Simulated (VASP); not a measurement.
# TlSbO2 (P1) in VASP: single point with r2SCAN

Aim: the single point of TlSbO2 with r2SCAN.

Everything below comes from runs of VASP 6.6.1. Logs are shortened: lines on timing, memory, paths and dates and some standing lists are left out, and cuts for length are marked.

### Step 1. The cell of the first run

The typed cell holds 4 atoms: a = 6.826 Å, b = 6.826 Å, c = 6.826 Å, α = 30.03°, β = 30.03°, γ = 30.03°.

### Step 2. Single point, r2SCAN

The input, POSCAR:

```
TlSbO2
1.0
    1.7683620000      1.0209650000      6.5136620000
   -1.7683620000      1.0209650000      6.5136620000
    0.0000000000     -2.0419290000      6.5136620000
Tl Sb O
1 1 2
Direct
    0.9774784895     -0.0104340533      0.0402651233
    0.5428312061      0.5066118121      0.4639410044
    0.2501245796      0.2391618921      0.2097459620
    0.8003907368      0.7969395204      0.7344576065
```

The input, INCAR.step1:

```
SYSTEM = TlSbO2
PREC     = Accurate       ! precision mode
ENCUT    = 520            ! plane-wave cutoff, eV
ISMEAR   = -1             ! smearing method
SIGMA    = 0.069          ! smearing width, eV
LREAL    = .False.        ! projectors in reciprocal space
LASPH    = .True.         ! aspherical terms in the spheres
NELM     = 100            ! most SCF steps
NBANDS   = 23             ! bands
GGA      = PE             ! functional
ALGO     = Normal         ! electronic algorithm
EDIFF    = 1E-4           ! SCF threshold, eV
LWAVE    = .True.         ! write WAVECAR
LCHARG   = .False.        ! write CHGCAR
```

The input, INCAR.step2:

```
SYSTEM = TlSbO2
PREC     = Accurate       ! precision mode
ENCUT    = 520            ! plane-wave cutoff, eV
EDIFF    = 1E-6           ! SCF threshold, eV
ISMEAR   = -1             ! smearing method
SIGMA    = 0.069          ! smearing width, eV
LREAL    = .False.        ! projectors in reciprocal space
LASPH    = .True.         ! aspherical terms in the spheres
NELM     = 100            ! most SCF steps
ALGO     = Normal         ! electronic algorithm
ISIF     = 2              ! what is computed and relaxed
LWAVE    = .False.        ! write WAVECAR
LCHARG   = .False.        ! write CHGCAR
METAGGA  = R2SCAN         ! meta-GGA
LMIXTAU  = .True.       
NBANDS   = 23             ! bands
ISTART   = 1
```

The input, KPOINTS:

```
regular mesh
0
Gamma
  4 4 4
  0 0 0
```

Potentials or basis: VASP PAW PBE potentials, release 64 (Tl_d, Sb, O).

The run is started by

```
cat potpaw_PBE.64/Tl_d/POTCAR potpaw_PBE.64/Sb/POTCAR potpaw_PBE.64/O/POTCAR > POTCAR
cp INCAR.step1 INCAR
mpirun -np 1 vasp_std > vasp.out
cp INCAR.step2 INCAR
mpirun -np 1 vasp_std > vasp.out
```

OUTCAR:

```text
SYSTEM = TlSbO2
   PREC = Accurate
   ENCUT = 520
   EDIFF = 1E-6
   ISMEAR = -1
   LREAL = .False.
   LASPH = .True.
   NELM = 100
   ISIF = 2
   METAGGA = R2SCAN
   ISTART = 1

 ion  position               nearest neighbor table
   1  0.977  0.990  0.040-   4 2.77   3 2.78   3 2.83   3 3.00   4 3.02   4 3.05   2 3.69   2 3.78
                             2 3.84   2 3.86   2 3.92
   2  0.543  0.507  0.464-   4 2.31   3 2.32   4 2.37   3 2.38   4 2.40   3 2.42   1 3.69   1 3.78
                             1 3.84   1 3.86   1 3.92
   3  0.250  0.239  0.210-   2 2.32   2 2.38   2 2.42   1 2.78   1 2.83   1 3.00
   4  0.800  0.797  0.734-   2 2.31   2 2.37   2 2.40   1 2.77   1 3.02   1 3.05

  LATTYP: Found a trigonal (rhomboedric) cell.
 ALAT       =     6.8262190372
 COS(alpha) =     0.8657815710

  Lattice vectors:

 A1 = (   1.7683620000,   1.0209650000,   6.5136620000)
 A2 = (  -1.7683620000,   1.0209650000,   6.5136620000)
 A3 = (   0.0000000000,  -2.0419290000,   6.5136620000)

Analysis of symmetry for initial positions (statically):
=====================================================================
 Subroutine PRICEL returns:
 Original cell was already a primitive cell.

 Routine SETGRP: Setting up the symmetry group for a
 trigonal (rhombohedral) supercell.

 Subroutine GETGRP returns: Found  1 space group operations
 (whereof  1 operations were pure point group operations)
 out of a pool of 12 trial point group operations.

The static configuration has the point symmetry C_1 .

Analysis of symmetry for dynamics (positions and initial velocities):
=====================================================================
 Subroutine PRICEL returns:
 Original cell was already a primitive cell.

 Routine SETGRP: Setting up the symmetry group for a
 trigonal (rhombohedral) supercell.

 Subroutine GETGRP returns: Found  1 space group operations
 (whereof  1 operations were pure point group operations)
 out of a pool of 12 trial point group operations.

The dynamic configuration has the point symmetry C_1 .

 Subroutine INISYM returns: Found  1 space group operations
 (whereof  1 operations are pure point group operations),
 and found     1 'primitive' translations

----------------------------------------------------------------------------------------

                                     Primitive cell

  volume of cell :      70.5600

  direct lattice vectors                    reciprocal lattice vectors
     1.768362000  1.020965000  6.513662000     0.282747537  0.163244304  0.051174482
    -1.768362000  1.020965000  6.513662000    -0.282747537  0.163244304  0.051174482
     0.000000000 -2.041929000  6.513662000     0.000000000 -0.326488608  0.051174507

  length of vectors
     6.826219037  6.826219037  6.826219063     0.330474961  0.330474961  0.330474873

  position of ions in fractional coordinates (direct lattice)
     0.977478490  0.989565947  0.040265123
     0.542831206  0.506611812  0.463941004
     0.250124580  0.239161892  0.209745962
     0.800390737  0.796939520  0.734457607

  ion indices of the primitive-cell ions
   primitive index   ion index
                 1           1
                 2           2
                 3           3
                 4           4

----------------------------------------------------------------------------------------

 KPOINTS: regular mesh

Automatic generation of k-mesh.
 Grid dimensions read from file:
 generate k-points for:    4    4    4

 Generating k-lattice:

  Cartesian coordinates                     Fractional coordinates (reciprocal lattice)
     0.070686884  0.040811076  0.012793621     0.250000000 -0.000000000  0.000000000
    -0.070686884  0.040811076  0.012793621    -0.000000000  0.250000000  0.000000000
     0.000000000 -0.081622152  0.012793627     0.000000000  0.000000000  0.250000000

  Length of vectors
     0.082618740  0.082618740  0.082618718

  Shift w.r.t. Gamma in fractional coordinates (k-lattice)
     0.000000000  0.000000000  0.000000000

 Subroutine IBZKPT returns following result:
 ===========================================

 Found     36 irreducible k-points:

 Following reciprocal coordinates:
            Coordinates               Weight
  0.000000  0.000000  0.000000      1.000000
  0.250000  0.000000 -0.000000      2.000000
  0.000000  0.250000 -0.000000      2.000000
  0.000000  0.000000  0.250000      2.000000
  0.500000  0.000000 -0.000000      1.000000
  0.000000  0.500000 -0.000000      1.000000
[... 16 lines left out ...]
  0.250000  0.250000  0.250000      2.000000
  0.500000  0.250000  0.250000      2.000000
 [... further k-points ...]
   k-points           NKPTS =     36   k-points in BZ     NKDIM =     36   number of bands    NBANDS=     23
   number of dos      NEDOS =    301   number of ions     NIONS =      4
   total plane-waves  NPLWV = 157464
   dimension x,y,z NGX =    54 NGY =   54 NGZ =   54
   dimension x,y,z NGXF=   108 NGYF=  108 NGZF=  108
   ions per type =               1   1   2
   NGX,Y,Z   is equivalent  to a cutoff of  13.15, 13.15, 13.15 a.u.
   NGXF,Y,Z  is equivalent  to a cutoff of  26.30, 26.30, 26.30 a.u.
 SYSTEM =  TlSbO2
   PREC   = accura    normal or accurate (medium, high low for compatibility)
   ISTART =      1    job   : 0-new  1-cont  2-samecut
   ICHARG =      0    charge: 1-file 2-atom 10-const
   ISPIN  =      1    spin polarized calculation?
   LNONCOLLINEAR =      F non collinear calculations
   LSORBIT =      F    spin-orbit coupling
   LASPH  =      T    aspherical Exc in radial PAW
   ENCUT  =  520.0 eV  38.22 Ry    6.18 a.u.  12.69 12.69 12.69*2*pi/ulx,y,z
   NELM   =    100;   NELMIN=  2; NELMDL=  0     # of ELM steps
   EDIFF  = 0.1E-05   stopping-criterion for ELM
   LREAL  =      F    real-space projection
   EDIFFG = 0.1E-04   stopping-criterion for IOM
   NSW    =      0    number of steps for IOM
   IBRION =     -1    ionic relax: 0-MD 1-quasi-New 2-CG
   NFREE  =      0    steps in history (QN), initial steepest desc. (CG)
   ISIF   =      2    stress and relaxation
   ISYM   =      2    0-nonsym 1-usesym 2-fastsym
   POTIM  = 0.5000    time-step for ionic-motion
   TEBEG  =    0.0;   TEEND  =   0.0 temperature during run
   PSTRESS=    0.0 pullay stress
   NELECT =      30.0000    total number of electrons
   NUPDOWN=      -1.0000    fix difference up-down
   EMIN   =  10.00;   EMAX   =-10.00  energy-range for DOS
   EFERMI =   0.00;   METHOD = LEGACY
   ISMEAR =    -1;   SIGMA  =   0.07  broadening in eV -4-tet -1-fermi 0-gaus
   EFERMI_NEDOS =   21; number of points for ismear=-14 and -15
   IALGO  =     38    algorithm
   IMIX   =      4    mixing-type and parameters
     AMIX     =   0.40;   BMIX     =  1.00
     AMIX_MAG =   1.60;   BMIX_MAG =  1.00
  volume/ion in A,a.u.               =      17.64       119.04
  Fermi-wavevector in a.u.,A,eV,Ry     =   1.231013  2.326276 20.618157  1.515392
  Thomas-Fermi vector in A             =   2.365839
   LORBIT       =      0    0 simple, 1 ext, 2 COOP (PROOUT), +10 PAW based schemes
   METAGGA = R2SCAN    functional components
   LHFCALC =     F    Hartree Fock is set to
   AEXX    =    0.0000 exact exchange contribution
   IVDW    =     0    specifies the selected vdW correction
   LEPSILON=     F    determine dielectric tensor
   LRPA    =     F    only Hartree local field effects (RPA)
 non-spin polarized calculation
  energy-cutoff  :      520.00
  volume of cell :       70.56
 maximum number of plane-waves:      1945
 NGX is ok and might be reduce to    54
   NGX = 25   NGY = 25   NGZ = 25

 number of electron      30.0000001 magnetization

 Free energy of the ion-electron system (eV)
  ---------------------------------------------------
  ext. energy  EPLUGINS =         0.00000000
  ---------------------------------------------------
  free energy    TOTEN  =       -94.01390376 eV

  energy without entropy =      -93.99896845  energy(sigma->0) =      -94.00643611

 E-fermi :   6.4271     XC(G=0): -10.8660

 val. band max:        6.3429577974   @ k =   0.0000   0.0000   0.0000
 cond. band min:       6.5178150683   @ k =   0.5000   0.5000   0.0000
 fundamental gap:      0.1748572709
 Fermi energy:         6.4270571179

 k-point     1 :       0.0000    0.0000    0.0000
  band No.  band energies     occupation
      1     -13.4938      2.00000
      2     -12.4990      2.00000
      3      -5.4414      2.00000
      4      -5.4267      2.00000
      5      -5.4256      2.00000
      6      -5.1009      2.00000
[... 15 lines left out ...]
     22      16.8687      0.00000
     23      17.5857      0.00000

 k-point     2 :       0.2500    0.0000   -0.0000
  band No.  band energies     occupation
      1     -13.1422      2.00000
      2     -12.3925      2.00000
      3      -5.5180      2.00000
      4      -5.2592      2.00000
      5      -5.2400      2.00000
      6      -5.1966      2.00000
[... 15 lines left out ...]
     22      14.8309      0.00000
     23      17.2520      0.00000

 k-point     3 :       0.0000    0.2500   -0.0000
  band No.  band energies     occupation
      1     -13.1422      2.00000
      2     -12.3888      2.00000
      3      -5.5163      2.00000
      4      -5.2607      2.00000
      5      -5.2412      2.00000
      6      -5.1985      2.00000
[... 15 lines left out ...]
     22      14.8301      0.00000
     23      17.2596      0.00000

 k-point     4 :       0.0000    0.0000    0.2500
  band No.  band energies     occupation
      1     -13.1402      2.00000
      2     -12.4039      2.00000
      3      -5.5173      2.00000
      4      -5.2572      2.00000
      5      -5.2387      2.00000
      6      -5.1971      2.00000
[... 15 lines left out ...]
     22      14.8855      0.00000
     23      17.2344      0.00000

 k-point     5 :       0.5000    0.0000   -0.0000
  band No.  band energies     occupation
      1     -12.6721      2.00000
      2     -12.3587      2.00000
      3      -5.6025      2.00000
      4      -5.3137      2.00000
      5      -5.1670      2.00000
      6      -5.0942      2.00000
[... 15 lines left out ...]
     22      14.3367      0.00000
     23      17.1269      0.00000

 k-point     6 :       0.0000    0.5000   -0.0000
  band No.  band energies     occupation
      1     -12.6765      2.00000
      2     -12.3460      2.00000
      3      -5.6007      2.00000
      4      -5.3178      2.00000
      5      -5.1674      2.00000
      6      -5.0934      2.00000
[... 15 lines left out ...]
     22      14.3434      0.00000
     23      17.1125      0.00000

 k-point     7 :       0.0000    0.0000    0.5000
  band No.  band energies     occupation
      1     -12.6451      2.00000
      2     -12.4066      2.00000
      3      -5.6025      2.00000
      4      -5.3148      2.00000
      5      -5.1645      2.00000
      6      -5.0956      2.00000
[... 353 lines left out ...]
     22      13.6323      0.00000
     23      16.1533      0.00000

 k-point    21 :       0.5000    0.0000    0.5000
  band No.  band energies     occupation
      1     -12.6619      2.00000
      2     -12.3614      2.00000
      3      -5.6046      2.00000
      4      -5.3014      2.00000
      5      -5.1618      2.00000
      6      -5.1236      2.00000
[... 15 lines left out ...]
     22      13.8097      0.00000
     23      16.0905      0.00000

 k-point    22 :       0.0000    0.5000    0.5000
  band No.  band energies     occupation
      1     -12.6582      2.00000
      2     -12.3733      2.00000
      3      -5.6070      2.00000
      4      -5.2961      2.00000
      5      -5.1626      2.00000
      6      -5.1239      2.00000
[... 15 lines left out ...]
     22      13.7824      0.00000
     23      16.0918      0.00000

 k-point    23 :       0.2500    0.2500    0.2500
  band No.  band energies     occupation
      1     -13.4775      2.00000
      2     -12.5211      2.00000
      3      -5.4403      2.00000
      4      -5.4277      2.00000
      5      -5.4257      2.00000
      6      -5.1010      2.00000
[... 15 lines left out ...]
     22      16.8997      0.00000
     23      17.7553      0.00000

 k-point    24 :       0.5000    0.2500    0.2500
  band No.  band energies     occupation
      1     -13.1307      2.00000
      2     -12.4057      2.00000
      3      -5.5238      2.00000
      4      -5.2583      2.00000
      5      -5.2404      2.00000
      6      -5.2069      2.00000
[... 15 lines left out ...]
     22      14.6781      0.00000
     23      18.3670      0.00000

 [... further k-points ...]
[... 5 lines left out ...]
  --------------------------------------------------------------------------------------
  -------------------------------------------------------------------------------------
  Total       -0.8682790     -1.0019333     -0.9587617      0.0043820      0.2533685     -0.0700344
  in kB      -19.7156691    -22.7505057    -21.7702235      0.0995000      5.7531386     -1.5902438
  external PRESSURE =     -21.4121328 kB  Pullay stress =       0.0000000 kB

 VOLUME and BASIS-vectors are now :
 -----------------------------------------------------------------------------
  energy-cutoff  :      520.00
  volume of cell :       70.56
      direct lattice vectors                 reciprocal lattice vectors
     1.768362000  1.020965000  6.513662000     0.282747537  0.163244304  0.051174482
    -1.768362000  1.020965000  6.513662000    -0.282747537  0.163244304  0.051174482
     0.000000000 -2.041929000  6.513662000     0.000000000 -0.326488608  0.051174507

 POSITION                                       TOTAL-FORCE (eV/Angst)
 -----------------------------------------------------------------------------------
     -0.02137      1.92606     13.07494         0.033768      0.047073      0.051418
      0.06405      0.12411      9.85767         0.188993     -0.027831     -0.127862
      0.01939      0.07126      4.55326        -0.148365      0.102177     -0.169842
      0.00610      0.13111     15.18848        -0.074396     -0.121419      0.246286
 -----------------------------------------------------------------------------------
    total drift:                               -0.000257     -0.000523     -0.000181

  FREE ENERGIE OF THE ION-ELECTRON SYSTEM (eV)
  ---------------------------------------------------
  free  energy   TOTEN  =       -94.0139037609 eV

  energy  without entropy=      -93.9989684502  energy(sigma->0) =      -94.00643611
```

Wall time 7.4 min (1 thread of Intel Xeon 6975P-C (Granite Rapids), shared host); peak memory 0.45 GiB.

Results:

```
Free energy            : -94.0139 eV
Pressure               : -2.1 GPa
Largest force          : 0.284 eV/Å
Band gap on the k mesh : zero (filled and empty bands touch)
```

Forces in eV/Å, atoms in the order of the input:
```
Tl   0.034  0.047  0.051
Sb   0.189 -0.028 -0.128
O   -0.148  0.102 -0.170
O   -0.074 -0.121  0.246
```

Stress tensor (GPa, compression positive):
```
-1.97  0.01 -0.16
 0.01 -2.28  0.58
-0.16  0.58 -2.18
```

Levels at points of the mesh, in eV from the Fermi level:
| k point | band 11 | band 12 | band 13 | band 14 | band 15 | band 16 | band 17 | band 18 | band 19 | band 20 |
| --- | --- | --- | --- | --- | --- | --- | --- | --- | --- | --- |
| (0.00, 0.00, 0.00) | -3.40 | -3.36 | -3.09 | -3.09 | -0.50 | -0.08 | 4.47 | 4.75 | 6.33 | 9.64 |
| (0.50, 0.00, 0.00) | -4.65 | -3.74 | -3.09 | -2.53 | -1.01 | 0.98 | 2.32 | 4.82 | 5.38 | 5.71 |
| (0.00, 0.50, 0.00) | -4.63 | -3.72 | -3.06 | -2.56 | -0.97 | 0.97 | 2.37 | 4.86 | 5.35 | 5.67 |
| (0.00, 0.00, 0.50) | -4.68 | -3.79 | -3.14 | -2.48 | -1.10 | 1.01 | 2.21 | 4.67 | 5.40 | 5.76 |
| (0.50, 0.50, 0.00) | -4.66 | -4.06 | -2.97 | -2.83 | -0.49 | 0.09 | 3.23 | 4.68 | 5.38 | 5.88 |
| (0.50, 0.00, 0.50) | -4.51 | -4.26 | -2.94 | -2.73 | -0.41 | 0.15 | 3.18 | 4.83 | 5.29 | 6.17 |
| (0.00, 0.50, 0.50) | -4.53 | -4.22 | -2.95 | -2.76 | -0.40 | 0.13 | 3.18 | 4.80 | 5.36 | 6.10 |
| (0.50, 0.50, 0.50) | -3.35 | -3.14 | -3.11 | -2.59 | -1.77 | 1.14 | 4.44 | 4.75 | 4.95 | 9.03 |

Caveat: the k points lie up to 0.52 Å⁻¹ apart; the PAW data sets were made with another functional, which shifts forces and pressure a little; spin-orbit coupling is left out, which moves the levels of the heavy elements.
